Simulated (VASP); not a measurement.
Wanted: the native input for a VASP 6.6.1 run.

```
Task                   : single point
Functional             : PBE
Dispersion             : D4
Potentials or basis    : VASP PAW PBE potentials, release 64 (Sn_d, S)
Cutoff                 : 500 eV
k mesh                 : 2 × 6 × 6
Occupations            : fermi-dirac, width 0.02 eV
Spin                   : no spin polarisation
Dipole correction      : no
Further INCAR settings : ALGO = Normal; EDIFF = 1e-06; NBANDS = 50
```

The structure of SnS lies in POSCAR:

```
SnS
1.0
   11.1961152930      0.0000000000      0.0000000000
    0.0000000000      4.0047790445      0.0000000000
    0.0000000000      0.0000000000      4.2588718970
Sn S
4 4
Direct
    0.1189685119      0.2500000000      0.1097298321
    0.3810314881      0.7500000000      0.6097298321
    0.6189685119      0.2500000000      0.3902701679
    0.8810314881      0.7500000000      0.8902701679
    0.8521851172      0.2500000000      0.4778377149
    0.6478148828      0.7500000000      0.9778377149
    0.3521851172      0.2500000000      0.0221622851
    0.1478148828      0.7500000000      0.5221622851
```

The input as run:

INCAR

```
SYSTEM = SnS
  ALGO = Normal
  EDIFF = 1E-6
  ENCUT = 500
  GGA = PE
  GGA_COMPAT = .FALSE.
  ISIF = 2
  ISMEAR = -1
  IVDW = 13
  LASPH = .TRUE.
  LCHARG = .FALSE.
  LREAL = .FALSE.
  LWAVE = .FALSE.
  NBANDS = 50
  NELM = 120
  PREC = Accurate
  SIGMA = 0.02
```

KPOINTS

```
k-points
0
G
  2 6 6
  0 0 0
```

Potentials or basis: VASP PAW PBE potentials, release 64 (Sn_d, S).

Launch:

```console
$ cat potpaw_PBE.64/Sn_d/POTCAR potpaw_PBE.64/S/POTCAR > POTCAR
$ mpirun -np 1 vasp_std > vasp.out
```

Results of the run:

- Pressure: -0.1 GPa
- Largest force: 0.003 eV/Å
- Band gap on the k mesh: 0.79 eV (least direct gap 0.87 eV)
- Dispersion energy per atom: -0.378 eV

Caveat: semilocal functionals underestimate gaps, and a narrow one can read as zero; spin-orbit coupling is left out, which moves the levels of the heavy elements.

Wall time 5.4 min on 1 thread of Oxide Virtual Turin-like Processor, on a shared host, peak memory 0.35 GiB.
